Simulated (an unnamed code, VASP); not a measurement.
One calculation of Mg2C, two programs

```
Mg C
1.0
     5.49345   -2.20076    0.00000
     5.49345    2.20076    0.00000
     0.00000    0.00000    3.70412
Mg C
4 2
Direct
  0.87275 0.37276 0.25000
  0.62724 0.12725 0.25000
  0.37276 0.87275 0.75000
  0.12725 0.62724 0.75000
  0.75003 0.24997 0.75000
  0.24997 0.75003 0.25000
```

Alike in both runs: functional PBE; k mesh 4 × 4 × 4; occupations gaussian, width 0.1 eV; no spin polarisation.

The unnamed code relaxed the structure, and its values are those at the end. VASP's run is a single point on that final structure, the one shown.

|  | VASP | unnamed code |
| --- | --- | --- |
| version | VASP 6.6.1 | unnamed code |
| potentials or method | VASP PAW PBE potentials, release 64 (Mg, C) | scalar-relativistic, plane waves, PAW |
| plane-wave cutoff (eV) | 520 | 420 |
| valence electrons in the cell | 16 | 48 |

|  | VASP | unnamed code | unnamed code less VASP |
| --- | --- | --- | --- |
| gap on the k mesh at the Fermi level (eV) | none | none | - |
| pressure (GPa) | -0.1 | 0.1 | +0.20 |
| rms of the force components (eV/Å) | 0.005 | 0.003 | -0.0013 |

A gap of «none» marks a metal or a gap that the smearing closes. With one functional, cell and mesh, what is left measures potentials, basis and numerics. VASP's potentials hold 16 valence electrons a cell and the unnamed code's 48, so a difference there can come from the potentials and not from the codes.

The k mesh is coarse, so the values compare programs but aren't converged.

Run times:

|  | unnamed code | VASP |
| --- | --- | --- |
| wall time | 60 s | not given |
| run on | 1 thread | 1 core |
| processor | Arm Neoverse V1 | Intel Xeon Platinum 8259CL (Skylake/Cascade Lake) |
| launch command | `dft run input.yaml --threads 1 --pin off --max-ram 2560MiB --backend cpu --events-out ev --progress --plain --runs-dir out` | `mpirun -np 1 vasp_std > vasp.out` |

Each time is that of a single run on a shared host, so it is rough. The unnamed code's time covers its whole relaxation, of 18 steps. The unnamed code was a development build.
